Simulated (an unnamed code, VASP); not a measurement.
# One calculation of Al2Cu, two programs

INCAR

```
PREC = Accurate
ENCUT = 520
EDIFF = 1E-7
ISMEAR = 0
SIGMA = 0.15
LREAL = F
LASPH = T
NELM = 60
ALGO = Fast
ISIF = 2
LWAVE = F
LCHARG = F
GGA = PS
NBANDS = 46
```

Contents of KPOINTS:

```
regular mesh
0
Gamma
  12 12 4
```

The input POSCAR:

```
Al2Cu
1.0
   -2.0246315446     -2.0246315446     -2.8630136682
   -2.0246315446     -2.0246315446      2.8630136682
   -8.0985261782      8.0985261782      0.0000000000
Al Cu
8 4
Direct
    0.0000000000      0.5000000000      0.3750000000
    0.5000000000      0.0000000000      0.1250000000
    0.0000000000      0.5000000000      0.8750000000
    0.5000000000      0.0000000000      0.6250000000
    0.0000000000      0.5000000000      0.1250000000
    0.5000000000      0.0000000000      0.8750000000
    0.0000000000      0.5000000000      0.6250000000
    0.5000000000      0.0000000000      0.3750000000
    0.0000000000      0.0000000000      0.2500000000
    0.5000000000      0.5000000000      0.0000000000
    0.0000000000      0.0000000000      0.7500000000
    0.5000000000      0.5000000000      0.5000000000
```

Input for the unnamed code:

```yaml
crystal:
  lattice:
    - [-2.0246315446, -2.0246315446, -2.8630136682]
    - [-2.0246315446, -2.0246315446, 2.8630136682]
    - [-8.0985261782, 8.0985261782, 0.0]
  atoms:
    - { symbol: Al, position: [0.0, 0.5, 0.375] }
    - { symbol: Al, position: [0.5, 0.0, 0.125] }
    - { symbol: Al, position: [0.0, 0.5, 0.875] }
    - { symbol: Al, position: [0.5, 0.0, 0.625] }
    - { symbol: Al, position: [0.0, 0.5, 0.125] }
    - { symbol: Al, position: [0.5, 0.0, 0.875] }
    - { symbol: Al, position: [0.0, 0.5, 0.625] }
    - { symbol: Al, position: [0.5, 0.0, 0.375] }
    - { symbol: Cu, position: [0.0, 0.0, 0.25] }
    - { symbol: Cu, position: [0.5, 0.5, 0.0] }
    - { symbol: Cu, position: [0.0, 0.0, 0.75] }
    - { symbol: Cu, position: [0.5, 0.5, 0.5] }
basis:
  ecutwfc: 420
kpoints:
  mp_grid: { grid: [12, 12, 4] }
hamiltonian:
  xc: pbesol
scf:
  occupations: { method: gaussian, width: 0.15 }
output:
  forces: true
  stress: true
  eigenvalues: true
  write_density: true
  write_potential: true
  elf: true
  volumetric_format: npy
```

Alike in both runs: task single point; functional PBEsol; k mesh 12 × 12 × 4; occupations gaussian, width 0.15 eV; no spin polarisation.

|  | VASP | unnamed code |
| --- | --- | --- |
| version | VASP 6.6.1 | unnamed code |
| potentials or method | VASP PAW PBE potentials, release 64 (Al, Cu) | scalar-relativistic, plane waves, PAW |
| plane-wave cutoff (eV) | 520 | 420 |
| valence electrons in the cell | 68 | 100 |

The unnamed code gave:

* gap on the k mesh at the Fermi level (eV): none
* pressure (GPa): 0.0

Question: Which values does VASP return?

Answer: gap on the k mesh at the Fermi level (eV): none; pressure (GPa): 0.3.

VASP's potentials were made for PBE, not for PBEsol. A gap of «none» marks a metal or a gap that the smearing closes. VASP's potentials hold 68 valence electrons a cell and the unnamed code's 100, so a difference there can come from the potentials and not from the codes.

How long it took:

- unnamed code: 40 s of wall time on 2 threads of an Intel Xeon Platinum 8488C (Sapphire Rapids), started by `dft run input.yaml --threads 2 --pin off --max-ram 5120MiB --backend cpu --events-out ev --progress --plain --runs-dir out`.

Each time is that of a single run on a shared host, so it is rough. A run may also have computed things that aren't shown. The unnamed code was a development build.
